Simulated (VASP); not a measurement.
Input of a VASP 6.6.1 run:

The input INCAR:

```
SYSTEM = AsS3
PREC = Accurate
ENCUT = 500
EDIFF = 1E-6
ISMEAR = 0
SIGMA = 0.1
LREAL = .False.
LASPH = .True.
NELM = 120
ALGO = Normal
ISIF = 2
LWAVE = .False.
LCHARG = .False.
GGA = PE
NBANDS = 20
GGA_COMPAT = .False.
```

KPOINTS

```
Automatic mesh
0
Gamma
  4 4 6
  0 0 0
```

File POSCAR:

```
AsS3
1.0
    4.5484949067      0.0000000000      0.0000000000
    0.0000000000      4.5484949067      0.0000000000
    0.0000000000      0.0000000000      3.2246246472
As S
1 3
Direct
    0.0000000000      0.0000000000      0.0000000000
    0.0000000000      0.5000000000      0.5000000000
    0.5000000000      0.0000000000      0.5000000000
    0.5000000000      0.5000000000      0.0000000000
```

Potentials or basis: VASP PAW PBE potentials, release 64 (As, S).

Command:

```console
$ cat potpaw_PBE.64/As/POTCAR potpaw_PBE.64/S/POTCAR > POTCAR
$ mpirun -np 1 vasp_std > vasp.out
```

(1) What does it give for the pressure?

(2) Predict the band gap on the k mesh.

Answers

(1) -0.2 GPa.

(2) zero (an odd number of electrons rules out a gap without spin polarisation).

Caveat: an odd number of electrons without spin polarisation forces a metal; a magnetic or distorted state may lie lower.

Run time: the PBE single point behind this (4 atoms in its input) needed 17 s (wall time) on one MPI rank of Intel Xeon 8481C. The host was shared, so the time is rough.
